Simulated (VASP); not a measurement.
# BaTiO3 (Pm-3m) in VASP: single point with PBEsol

Aim: the single point of BaTiO3 with PBEsol.

Program: VASP 6.6.1. These are calculated values, not measurements. Logs are shortened: lines on timing, memory, paths and dates and some standing lists are left out, and cuts for length are marked.

### Step 1. The cell of the first run

The structure is cubic, space group Pm-3m (No. 221). The conventional cell has a = 3.970 Å, b = 3.970 Å, c = 3.970 Å, α = 90.00°, β = 90.00°, γ = 90.00°. Ba (site symmetry m-3m) has 12 O at 2.81 Å and 8 Ti at 3.44 Å within 3.7 Å. Within 2.6 Å of Ti (site symmetry m-3m) lie 6 O at 1.99 Å. Within 2.6 Å of O (site symmetry 4/mmm) lie 2 Ti at 1.99 Å.

### Step 2. Single point, PBEsol

INCAR

```
ALGO = Normal
EDIFF = 1E-6
ENCUT = 600
GGA = PS
GGA_COMPAT = False
ISIF = 2
ISMEAR = 0
LASPH = True
LCHARG = False
LREAL = False
LWAVE = False
NBANDS = 28
NELM = 120
PREC = Accurate
SIGMA = 0.02
```

KPOINTS

```
k-points
0
Gamma
  4 4 4
```

POSCAR

```
BaTiO3
1.0
    3.9701755844      0.0000000000      0.0000000000
    0.0000000000      2.8073968111      2.8074068351
    0.0000000000     -2.8073968111      2.8074068351
Ba Ti O
1 1 3
Direct
    0.0000000000      0.0034138500      0.0034138500
    0.5000000000      0.5034138500      0.5034138500
    0.5000000000      1.0034138500      0.5034138500
    0.5000000000      0.5034138500      1.0034138500
    0.0000000000      0.5034138500      0.5034138500
```

Potentials or basis: VASP PAW PBE potentials, release 64 (Ba_sv, Ti_sv, O).

Started as:

```sh
$ cat potpaw_PBE.64/Ba_sv/POTCAR potpaw_PBE.64/Ti_sv/POTCAR potpaw_PBE.64/O/POTCAR > POTCAR
$ mpirun -np 1 vasp_std > vasp.out
```

OUTCAR:

```text
EDIFF = 1E-6
   ENCUT = 600
   GGA = PS
   ISIF = 2
   ISMEAR = 0
   LASPH = True
   LREAL = False
   NELM = 120
   PREC = Accurate

 ion  position               nearest neighbor table
   1  0.000  0.003  0.003-   3 2.81   4 2.81   3 2.81   4 2.81   3 2.81   4 2.81   3 2.81   4 2.81
                             5 2.81   5 2.81   5 2.81   5 2.81   2 3.44   2 3.44   2 3.44   2 3.44
   2  0.500  0.503  0.503-   5 1.99   5 1.99   3 1.99   4 1.99   3 1.99   4 1.99   1 3.44   1 3.44
                             1 3.44   1 3.44   1 3.44   1 3.44   1 3.44   1 3.44
   3  0.500  0.003  0.503-   2 1.99   2 1.99   1 2.81   1 2.81   1 2.81   1 2.81
   4  0.500  0.503  0.003-   2 1.99   2 1.99   1 2.81   1 2.81   1 2.81   1 2.81
   5  0.000  0.503  0.503-   2 1.99   2 1.99   1 2.81   1 2.81   1 2.81   1 2.81

  LATTYP: Found a simple tetragonal cell.
 ALAT       =     3.9702657333
 C/A-ratio  =     0.9999772940

  Lattice vectors:

 A1 = (   0.0000000000,   2.8073968111,   2.8074068351)
 A2 = (   0.0000000000,  -2.8073968111,   2.8074068351)
 A3 = (   3.9701755844,   0.0000000000,   0.0000000000)

Analysis of symmetry for initial positions (statically):
=====================================================================
 Subroutine PRICEL returns:
 Original cell was already a primitive cell.

 Routine SETGRP: Setting up the symmetry group for a
 simple tetragonal supercell.

 Subroutine GETGRP returns: Found 16 space group operations
 (whereof  4 operations were pure point group operations)
 out of a pool of 16 trial point group operations.

The static configuration has the point symmetry C_2v.
 The point group associated with its full space group is D_4h.

Analysis of symmetry for dynamics (positions and initial velocities):
=====================================================================
 Subroutine PRICEL returns:
 Original cell was already a primitive cell.

 Routine SETGRP: Setting up the symmetry group for a
 simple tetragonal supercell.

 Subroutine GETGRP returns: Found 16 space group operations
 (whereof  4 operations were pure point group operations)
 out of a pool of 16 trial point group operations.

The dynamic configuration has the point symmetry C_2v.
 The point group associated with its full space group is D_4h.

 Subroutine INISYM returns: Found 16 space group operations
 (whereof  4 operations are pure point group operations),
 and found     1 'primitive' translations

----------------------------------------------------------------------------------------

                                     Primitive cell

  volume of cell :      62.5819

  direct lattice vectors                    reciprocal lattice vectors
     3.970175584  0.000000000  0.000000000     0.251878029  0.000000000  0.000000000
     0.000000000  2.807396811  2.807406835     0.000000000  0.178100936  0.178100300
     0.000000000 -2.807396811  2.807406835     0.000000000 -0.178100936  0.178100300

  length of vectors
     3.970175584  3.970265733  3.970265733     0.251878029  0.251872310  0.251872310

  position of ions in fractional coordinates (direct lattice)
     0.000000000  0.003413850  0.003413850
     0.500000000  0.503413850  0.503413850
     0.500000000  0.003413850  0.503413850
     0.500000000  0.503413850  0.003413850
     0.000000000  0.503413850  0.503413850

  ion indices of the primitive-cell ions
   primitive index   ion index
                 1           1
                 2           2
                 3           3
                 4           4
                 5           5

----------------------------------------------------------------------------------------

 KPOINTS: k-points

Automatic generation of k-mesh.
 Grid dimensions read from file:
 generate k-points for:    4    4    4

 Generating k-lattice:

  Cartesian coordinates                     Fractional coordinates (reciprocal lattice)
     0.062969507  0.000000000  0.000000000     0.250000000  0.000000000  0.000000000
     0.000000000  0.044525234  0.044525075     0.000000000  0.250000000 -0.000000000
     0.000000000 -0.044525234  0.044525075     0.000000000 -0.000000000  0.250000000

  Length of vectors
     0.062969507  0.062968077  0.062968077

  Shift w.r.t. Gamma in fractional coordinates (k-lattice)
     0.000000000  0.000000000  0.000000000

 Subroutine IBZKPT returns following result:
 ===========================================

 Found     18 irreducible k-points:

 Following reciprocal coordinates:
            Coordinates               Weight
  0.000000  0.000000  0.000000      1.000000
  0.250000  0.000000  0.000000      2.000000
  0.500000  0.000000  0.000000      1.000000
  0.000000  0.250000  0.000000      4.000000
  0.250000  0.250000  0.000000      8.000000
  0.500000  0.250000  0.000000      4.000000
[... 10 lines left out ...]
  0.250000  0.500000  0.500000      2.000000
  0.500000  0.500000  0.500000      1.000000
   k-points           NKPTS =     18   k-points in BZ     NKDIM =     18   number of bands    NBANDS=     28
   number of dos      NEDOS =    301   number of ions     NIONS =      5
   total plane-waves  NPLWV =  32768
   dimension x,y,z NGX =    32 NGY =   32 NGZ =   32
   dimension x,y,z NGXF=    64 NGYF=   64 NGZF=   64
   ions per type =               1   1   3
   NGX,Y,Z   is equivalent  to a cutoff of  13.40, 13.40, 13.40 a.u.
   NGXF,Y,Z  is equivalent  to a cutoff of  26.80, 26.80, 26.80 a.u.
 SYSTEM =  unknown system
   PREC   = accura    normal or accurate (medium, high low for compatibility)
   ISTART =      0    job   : 0-new  1-cont  2-samecut
   ICHARG =      2    charge: 1-file 2-atom 10-const
   ISPIN  =      1    spin polarized calculation?
   LNONCOLLINEAR =      F non collinear calculations
   LSORBIT =      F    spin-orbit coupling
   LASPH  =      T    aspherical Exc in radial PAW
   ENCUT  =  600.0 eV  44.10 Ry    6.64 a.u.   7.93  7.93  7.93*2*pi/ulx,y,z
   NELM   =    120;   NELMIN=  2; NELMDL= -5     # of ELM steps
   EDIFF  = 0.1E-05   stopping-criterion for ELM
   LREAL  =      F    real-space projection
   EDIFFG = 0.1E-04   stopping-criterion for IOM
   NSW    =      0    number of steps for IOM
   IBRION =     -1    ionic relax: 0-MD 1-quasi-New 2-CG
   NFREE  =      0    steps in history (QN), initial steepest desc. (CG)
   ISIF   =      2    stress and relaxation
   ISYM   =      2    0-nonsym 1-usesym 2-fastsym
   POTIM  = 0.5000    time-step for ionic-motion
   TEBEG  =    0.0;   TEEND  =   0.0 temperature during run
   PSTRESS=    0.0 pullay stress
   NELECT =      40.0000    total number of electrons
   NUPDOWN=      -1.0000    fix difference up-down
   EMIN   =  10.00;   EMAX   =-10.00  energy-range for DOS
   EFERMI =   0.00;   METHOD = LEGACY
   ISMEAR =     0;   SIGMA  =   0.02  broadening in eV -4-tet -1-fermi 0-gaus
   EFERMI_NEDOS =   21; number of points for ismear=-14 and -15
   IALGO  =     38    algorithm
   IMIX   =      4    mixing-type and parameters
     AMIX     =   0.40;   BMIX     =  1.00
     AMIX_MAG =   1.60;   BMIX_MAG =  1.00
  volume/ion in A,a.u.               =      12.52        84.46
  Fermi-wavevector in a.u.,A,eV,Ry     =   1.410193  2.664878 27.057146  1.988644
  Thomas-Fermi vector in A             =   2.532172
   LORBIT       =      0    0 simple, 1 ext, 2 COOP (PROOUT), +10 PAW based schemes
   GGA     = PS    functional components
   LHFCALC =     F    Hartree Fock is set to
   AEXX    =    0.0000 exact exchange contribution
   IVDW    =     0    specifies the selected vdW correction
   LEPSILON=     F    determine dielectric tensor
   LRPA    =     F    only Hartree local field effects (RPA)
 non-spin polarized calculation
 Gauss-broadening in eV      SIGMA  =   0.02
  energy-cutoff  :      600.00
  volume of cell :       62.58
 maximum number of plane-waves:      2176
 NGX is ok and might be reduce to    32

 number of electron      39.9999991 magnetization

 Free energy of the ion-electron system (eV)
  ---------------------------------------------------
  ext. energy  EPLUGINS =         0.00000000
  ---------------------------------------------------
  free energy    TOTEN  =       -41.96486963 eV

  energy without entropy =      -41.96486963  energy(sigma->0) =      -41.96486963

 E-fermi :   3.9820     XC(G=0): -11.6461

 val. band max:        3.8834107892   @ k =   0.5000   0.5000   0.5000
 cond. band min:       5.6109163459   @ k =   0.0000   0.0000   0.0000
 fundamental gap:      1.7275055567
 Fermi energy:         3.9820393901

 k-point     1 :       0.0000    0.0000    0.0000
  band No.  band energies     occupation
      1     -52.4083      2.00000
      2     -28.7457      2.00000
      3     -28.7456      2.00000
      4     -28.7456      2.00000
      5     -20.8251      2.00000
      6     -12.9873      2.00000
[... 20 lines left out ...]
     27       8.8223      0.00000
     28      11.3382      0.00000

 k-point     2 :       0.2500    0.0000    0.0000
  band No.  band energies     occupation
      1     -52.4077      2.00000
      2     -28.7761      2.00000
      3     -28.7445      2.00000
      4     -28.7444      2.00000
      5     -20.7558      2.00000
      6     -13.0855      2.00000
[... 20 lines left out ...]
     27       9.9996      0.00000
     28      12.3169      0.00000

 k-point     3 :       0.5000    0.0000    0.0000
  band No.  band energies     occupation
      1     -52.4071      2.00000
      2     -28.8062      2.00000
      3     -28.7433      2.00000
      4     -28.7432      2.00000
      5     -20.6843      2.00000
      6     -13.2735      2.00000
[... 20 lines left out ...]
     27      11.5181      0.00000
     28      12.1159      0.00000

 k-point     4 :       0.0000    0.2500    0.0000
  band No.  band energies     occupation
      1     -52.4077      2.00000
      2     -28.7761      2.00000
      3     -28.7444      2.00000
      4     -28.7444      2.00000
      5     -20.7558      2.00000
      6     -13.0856      2.00000
[... 20 lines left out ...]
     27       9.9996      0.00000
     28      12.3170      0.00000

 k-point     5 :       0.2500    0.2500    0.0000
  band No.  band energies     occupation
      1     -52.4071      2.00000
      2     -28.7750      2.00000
      3     -28.7739      2.00000
      4     -28.7433      2.00000
      5     -20.6992      2.00000
      6     -12.9768      2.00000
[... 20 lines left out ...]
     27      11.1341      0.00000
     28      12.5677      0.00000

 k-point     6 :       0.5000    0.2500    0.0000
  band No.  band energies     occupation
      1     -52.4065      2.00000
      2     -28.8041      2.00000
      3     -28.7728      2.00000
      4     -28.7421      2.00000
      5     -20.6410      2.00000
      6     -12.9918      2.00000
[... 277 lines left out ...]
      5     -20.5587      2.00000
      6     -12.3477      2.00000
[... 20 lines left out ...]
     27      12.0198      0.00000
     28      12.0199      0.00000

 k-point    16 :       0.0000    0.5000    0.5000
  band No.  band energies     occupation
      1     -52.4059      2.00000
      2     -28.8020      2.00000
      3     -28.8020      2.00000
      4     -28.7410      2.00000
      5     -20.5966      2.00000
      6     -12.6416      2.00000
[... 20 lines left out ...]
     27      12.1717      0.00000
     28      13.9203      0.00000

 k-point    17 :       0.2500    0.5000    0.5000
  band No.  band energies     occupation
      1     -52.4053      2.00000
      2     -28.8005      2.00000
      3     -28.8005      2.00000
      4     -28.7701      2.00000
      5     -20.5587      2.00000
      6     -12.3478      2.00000
[... 20 lines left out ...]
     27      12.0199      0.00000
     28      12.0200      0.00000

 k-point    18 :       0.5000    0.5000    0.5000
  band No.  band energies     occupation
      1     -52.4048      2.00000
      2     -28.7990      2.00000
      3     -28.7990      2.00000
      4     -28.7990      2.00000
      5     -20.5202      2.00000
      6     -12.0290      2.00000
[... 20 lines left out ...]
     27      11.8553      0.00000
     28      11.8557      0.00000

------------------------ aborting loop because EDIFF is reached ----------------------------------------

  FORCE on cell =-STRESS in cart. coord.  units (eV):
  Direction    XX          YY          ZZ          XY          YZ          ZX
  --------------------------------------------------------------------------------------
  -------------------------------------------------------------------------------------
  Total        0.7356103      0.7328450      0.7328502     -0.0000000      0.0000000      0.0000000
  in kB       18.8325682     18.7617714     18.7619054     -0.0000000      0.0000000      0.0000000
  external PRESSURE =      18.7854150 kB  Pullay stress =       0.0000000 kB

 VOLUME and BASIS-vectors are now :
 -----------------------------------------------------------------------------
  energy-cutoff  :      600.00
  volume of cell :       62.58
      direct lattice vectors                 reciprocal lattice vectors
     3.970175584  0.000000000  0.000000000     0.251878029  0.000000000  0.000000000
     0.000000000  2.807396811  2.807406835     0.000000000  0.178100936  0.178100300
     0.000000000 -2.807396811  2.807406835     0.000000000 -0.178100936  0.178100300

 POSITION                                       TOTAL-FORCE (eV/Angst)
 -----------------------------------------------------------------------------------
      0.00000      0.00000      0.01917         0.000000      0.000000      0.000000
      1.98509      0.00000      2.82657         0.000000      0.000000      0.000000
      1.98509     -1.40370      1.42287         0.000000     -0.000000      0.000000
      1.98509      1.40370      1.42287         0.000000      0.000000     -0.000000
      0.00000      0.00000      2.82657         0.000000      0.000000     -0.000000
 -----------------------------------------------------------------------------------
    total drift:                                0.000000     -0.000002     -0.000208

  FREE ENERGIE OF THE ION-ELECTRON SYSTEM (eV)
  ---------------------------------------------------
  free  energy   TOTEN  =       -41.9648696270 eV

  energy  without entropy=      -41.9648696270  energy(sigma->0) =      -41.96486963
```

Run time: 49 s. Hardware: 1 thread of Intel Xeon 8481C, shared host; peak memory 0.2 GiB.

What came out:

| Item | Value |
| --- | --- |
| Free energy | -41.9649 eV |
| Pressure | 1.9 GPa |
| Band gap on the k mesh | 1.73 eV (least direct gap 1.85 eV) |

Levels at points of the mesh, in eV from the valence-band top:
```
           k point  band 17  band 18  band 19  band 20  band 21  band 22  band 23  band 24
(0.00, 0.00, 0.00)    -1.15    -0.12    -0.12    -0.12     1.73     1.73     1.73     4.08
(0.50, 0.00, 0.00)    -1.89    -1.89    -0.72    -0.72     1.90     3.60     3.60     4.09
(0.00, 0.50, 0.00)    -1.89    -1.89    -0.72    -0.72     1.90     3.59     3.59     4.09
(0.50, 0.50, 0.00)    -1.73    -0.86    -0.86    -0.10     3.60     3.60     4.02     4.97
(0.00, 0.50, 0.50)    -1.73    -0.86    -0.86    -0.10     3.60     3.60     4.02     4.97
(0.50, 0.50, 0.50)    -2.41     0.00     0.00     0.00     4.31     4.31     4.31     6.74
```

Caveat: the PAW data sets were made with another functional, which shifts forces and pressure a little; spin-orbit coupling is left out, which moves the levels of the heavy elements. A k mesh can miss the band edges.
